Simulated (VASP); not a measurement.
# BaF2 (Fm-3m) in VASP: notebook, part 2 of 2

VASP 6.6.1. The steps go on from the part before.

**3. Single point, PBE (volume scaled by 0.94)**

Contents of INCAR:

```
ALGO     = Normal         # electronic algorithm
EDIFF    = 1E-6           # SCF threshold, eV
ENCUT    = 600            # plane-wave cutoff, eV
GGA      = PE             # functional
GGA_COMPAT= False        
ISIF     = 2              # what is computed and relaxed
ISMEAR   = 0              # smearing method
LASPH    = True           # aspherical terms in the spheres
LCHARG   = False          # write CHGCAR
LREAL    = False          # projectors in reciprocal space
LWAVE    = False          # write WAVECAR
NBANDS   = 19             # bands
NELM     = 120            # most SCF steps
PREC     = Accurate       # precision mode
SIGMA    = 0.02           # smearing width, eV
```

Contents of KPOINTS:

```
k-points
0
Gamma
  6 6 6
```

Contents of POSCAR:

```
BaF2
1.0
    0.0000000000      3.0592483529      3.0592483529
    3.0592483529      0.0000000000      3.0592483529
    3.0592483529      3.0592483529      0.0000000000
Ba F
1 2
Direct
    0.0000000000      0.0000000000      0.0000000000
    0.2500000000      0.2500000000      0.2500000000
    0.7500000000      0.7500000000      0.7500000000
```

Potentials or basis: VASP PAW PBE potentials, release 64 (Ba_sv, F).

The run is started by

```
$ cat potpaw_PBE.64/Ba_sv/POTCAR potpaw_PBE.64/F/POTCAR > POTCAR
$ mpirun -np 1 vasp_std > vasp.out
```

OUTCAR:

```text
EDIFF = 1E-6
   ENCUT = 600
   GGA = PE
   ISIF = 2
   ISMEAR = 0
   LASPH = True
   LREAL = False
   NELM = 120
   PREC = Accurate

 ion  position               nearest neighbor table
   1  0.000  0.000  0.000-   3 2.65   3 2.65   2 2.65   3 2.65   2 2.65   2 2.65   3 2.65   2 2.65

   2  0.250  0.250  0.250-   1 2.65   1 2.65   1 2.65   1 2.65
   3  0.750  0.750  0.750-   1 2.65   1 2.65   1 2.65   1 2.65

  LATTYP: Found a face centered cubic cell.
 ALAT       =     6.1184967058

  Lattice vectors:

 A1 = (   0.0000000000,   3.0592483529,   3.0592483529)
 A2 = (   3.0592483529,   0.0000000000,   3.0592483529)
 A3 = (   3.0592483529,   3.0592483529,   0.0000000000)

Analysis of symmetry for initial positions (statically):
=====================================================================
 Subroutine PRICEL returns:
 Original cell was already a primitive cell.

 Routine SETGRP: Setting up the symmetry group for a
 face centered cubic supercell.

 Subroutine GETGRP returns: Found 48 space group operations
 (whereof 48 operations were pure point group operations)
 out of a pool of 48 trial point group operations.

The static configuration has the point symmetry O_h .

Analysis of symmetry for dynamics (positions and initial velocities):
=====================================================================
 Subroutine PRICEL returns:
 Original cell was already a primitive cell.

 Routine SETGRP: Setting up the symmetry group for a
 face centered cubic supercell.

 Subroutine GETGRP returns: Found 48 space group operations
 (whereof 48 operations were pure point group operations)
 out of a pool of 48 trial point group operations.

The dynamic configuration has the point symmetry O_h .

 Subroutine INISYM returns: Found 48 space group operations
 (whereof 48 operations are pure point group operations),
 and found     1 'primitive' translations

----------------------------------------------------------------------------------------

                                     Primitive cell

  volume of cell :      57.2630

  direct lattice vectors                    reciprocal lattice vectors
     0.000000000  3.059248353  3.059248353    -0.163438839  0.163438839  0.163438839
     3.059248353  0.000000000  3.059248353     0.163438839 -0.163438839  0.163438839
     3.059248353  3.059248353  0.000000000     0.163438839  0.163438839 -0.163438839

  length of vectors
     4.326430511  4.326430511  4.326430511     0.283084374  0.283084374  0.283084374

  position of ions in fractional coordinates (direct lattice)
     0.000000000  0.000000000  0.000000000
     0.250000000  0.250000000  0.250000000
     0.750000000  0.750000000  0.750000000

  ion indices of the primitive-cell ions
   primitive index   ion index
                 1           1
                 2           2
                 3           3

----------------------------------------------------------------------------------------

 KPOINTS: k-points

Automatic generation of k-mesh.
 Grid dimensions read from file:
 generate k-points for:    6    6    6

 Generating k-lattice:

  Cartesian coordinates                     Fractional coordinates (reciprocal lattice)
    -0.027239807  0.027239807  0.027239807     0.166666667  0.000000000  0.000000000
     0.027239807 -0.027239807  0.027239807     0.000000000  0.166666667  0.000000000
     0.027239807  0.027239807 -0.027239807     0.000000000  0.000000000  0.166666667

  Length of vectors
     0.047180729  0.047180729  0.047180729

  Shift w.r.t. Gamma in fractional coordinates (k-lattice)
     0.000000000  0.000000000  0.000000000

 Subroutine IBZKPT returns following result:
 ===========================================

 Found     16 irreducible k-points:

 Following reciprocal coordinates:
            Coordinates               Weight
  0.000000  0.000000  0.000000      1.000000
  0.166667  0.000000  0.000000      8.000000
  0.333333  0.000000  0.000000      8.000000
  0.500000  0.000000  0.000000      4.000000
  0.166667  0.166667  0.000000      6.000000
  0.333333  0.166667  0.000000     24.000000
[... 8 lines left out ...]
 -0.333333  0.333333  0.166667     24.000000
 -0.333333  0.500000  0.166667     12.000000
   k-points           NKPTS =     16   k-points in BZ     NKDIM =     16   number of bands    NBANDS=     19
   number of dos      NEDOS =    301   number of ions     NIONS =      3
   total plane-waves  NPLWV =  46656
   dimension x,y,z NGX =    36 NGY =   36 NGZ =   36
   dimension x,y,z NGXF=    72 NGYF=   72 NGZF=   72
   ions per type =               1   2
   NGX,Y,Z   is equivalent  to a cutoff of  13.83, 13.83, 13.83 a.u.
   NGXF,Y,Z  is equivalent  to a cutoff of  27.67, 27.67, 27.67 a.u.
 SYSTEM =  unknown system
   PREC   = accura    normal or accurate (medium, high low for compatibility)
   ISTART =      0    job   : 0-new  1-cont  2-samecut
   ICHARG =      2    charge: 1-file 2-atom 10-const
   ISPIN  =      1    spin polarized calculation?
   LNONCOLLINEAR =      F non collinear calculations
   LSORBIT =      F    spin-orbit coupling
   LASPH  =      T    aspherical Exc in radial PAW
   ENCUT  =  600.0 eV  44.10 Ry    6.64 a.u.   8.64  8.64  8.64*2*pi/ulx,y,z
   NELM   =    120;   NELMIN=  2; NELMDL= -5     # of ELM steps
   EDIFF  = 0.1E-05   stopping-criterion for ELM
   LREAL  =      F    real-space projection
   EDIFFG = 0.1E-04   stopping-criterion for IOM
   NSW    =      0    number of steps for IOM
   IBRION =     -1    ionic relax: 0-MD 1-quasi-New 2-CG
   NFREE  =      0    steps in history (QN), initial steepest desc. (CG)
   ISIF   =      2    stress and relaxation
   ISYM   =      2    0-nonsym 1-usesym 2-fastsym
   POTIM  = 0.5000    time-step for ionic-motion
   TEBEG  =    0.0;   TEEND  =   0.0 temperature during run
   PSTRESS=    0.0 pullay stress
   NELECT =      24.0000    total number of electrons
   NUPDOWN=      -1.0000    fix difference up-down
   EMIN   =  10.00;   EMAX   =-10.00  energy-range for DOS
   EFERMI =   0.00;   METHOD = LEGACY
   ISMEAR =     0;   SIGMA  =   0.02  broadening in eV -4-tet -1-fermi 0-gaus
   EFERMI_NEDOS =   21; number of points for ismear=-14 and -15
   IALGO  =     38    algorithm
   IMIX   =      4    mixing-type and parameters
     AMIX     =   0.40;   BMIX     =  1.00
     AMIX_MAG =   1.60;   BMIX_MAG =  1.00
  volume/ion in A,a.u.               =      19.09       128.81
  Fermi-wavevector in a.u.,A,eV,Ry     =   1.225144  2.315187 20.422047  1.500978
  Thomas-Fermi vector in A             =   2.360193
   LORBIT       =      0    0 simple, 1 ext, 2 COOP (PROOUT), +10 PAW based schemes
   GGA     = PE    functional components
   LHFCALC =     F    Hartree Fock is set to
   AEXX    =    0.0000 exact exchange contribution
   IVDW    =     0    specifies the selected vdW correction
   LEPSILON=     F    determine dielectric tensor
   LRPA    =     F    only Hartree local field effects (RPA)
 non-spin polarized calculation
 Gauss-broadening in eV      SIGMA  =   0.02
  energy-cutoff  :      600.00
  volume of cell :       57.26
 maximum number of plane-waves:      1932
 NGX is ok and might be reduce to    36
   NGX = 17   NGY = 17   NGZ = 17

 number of electron      23.9999988 magnetization

 Free energy of the ion-electron system (eV)
  ---------------------------------------------------
  ext. energy  EPLUGINS =         0.00000000
  ---------------------------------------------------
  free energy    TOTEN  =       -17.05558240 eV

  energy without entropy =      -17.05558240  energy(sigma->0) =      -17.05558240

 E-fermi :  -1.7861     XC(G=0):  -8.8845

 val. band max:       -1.9221181026   @ k =  -0.1667   0.1667   0.0000
 cond. band min:       5.0341321210   @ k =   0.0000   0.0000   0.0000
 fundamental gap:      6.9562502236
 Fermi energy:        -1.7860728387

 k-point     1 :       0.0000    0.0000    0.0000
  band No.  band energies     occupation
      1     -24.9148      2.00000
      2     -20.9037      2.00000
      3     -20.7926      2.00000
      4      -9.6862      2.00000
      5      -9.6862      2.00000
      6      -9.6862      2.00000
[... 11 lines left out ...]
     18       9.8024      0.00000
     19      13.8074      0.00000
[... 309 lines left out ...]
 k-point    16 :      -0.3333    0.5000    0.1667
  band No.  band energies     occupation
      1     -24.5460      2.00000
      2     -21.2083      2.00000
      3     -21.0990      2.00000
      4     -10.1603      2.00000
      5      -9.9804      2.00000
      6      -9.6520      2.00000
[... 11 lines left out ...]
     18      12.9476      0.00000
     19      13.2663      0.00000

------------------------ aborting loop because EDIFF is reached ----------------------------------------

  FORCE on cell =-STRESS in cart. coord.  units (eV):
  Direction    XX          YY          ZZ          XY          YZ          ZX
  --------------------------------------------------------------------------------------
  -------------------------------------------------------------------------------------
  Total        1.8245484      1.8245484      1.8245484     -0.0000000     -0.0000000     -0.0000000
  in kB       51.0495315     51.0495315     51.0495315     -0.0000000     -0.0000000     -0.0000000
  external PRESSURE =      51.0495315 kB  Pullay stress =       0.0000000 kB

 VOLUME and BASIS-vectors are now :
 -----------------------------------------------------------------------------
  energy-cutoff  :      600.00
  volume of cell :       57.26
      direct lattice vectors                 reciprocal lattice vectors
     0.000000000  3.059248353  3.059248353    -0.163438839  0.163438839  0.163438839
     3.059248353  0.000000000  3.059248353     0.163438839 -0.163438839  0.163438839
     3.059248353  3.059248353  0.000000000     0.163438839  0.163438839 -0.163438839

 POSITION                                       TOTAL-FORCE (eV/Angst)
 -----------------------------------------------------------------------------------
      0.00000      0.00000      0.00000         0.000000      0.000000      0.000000
      1.52962      1.52962      1.52962        -0.000000     -0.000000     -0.000000
      4.58887      4.58887      4.58887         0.000000      0.000000      0.000000
 -----------------------------------------------------------------------------------
    total drift:                                0.000000      0.000000      0.000000

  FREE ENERGIE OF THE ION-ELECTRON SYSTEM (eV)
  ---------------------------------------------------
  free  energy   TOTEN  =       -17.0555823953 eV

  energy  without entropy=      -17.0555823953  energy(sigma->0) =      -17.05558240
```

Run time: 12 s. Hardware: 1 thread of Intel Xeon 6975P-C (Granite Rapids), shared host; peak memory 0.2 GiB.

What came out:

* Free energy: -17.0556 eV
* Pressure: 5.1 GPa
* Band gap on the k mesh: 6.96 eV, indirect (least direct gap 7.04 eV)

Levels at points of the mesh, in eV from the valence-band top:
| k point | band 10 | band 11 | band 12 | band 13 | band 14 | band 15 |
| --- | --- | --- | --- | --- | --- | --- |
| (0.00, 0.00, 0.00) | -0.08 | -0.08 | -0.08 | 6.96 | 9.34 | 9.34 |
| (0.50, 0.00, 0.00) | -0.34 | -0.15 | -0.15 | 9.35 | 9.35 | 9.36 |
| (0.50, 0.50, 0.00) | -0.29 | -0.29 | -0.15 | 7.33 | 9.22 | 10.92 |

Caveat: spin-orbit coupling is left out, which moves the levels of the heavy elements. A k mesh can miss the band edges.
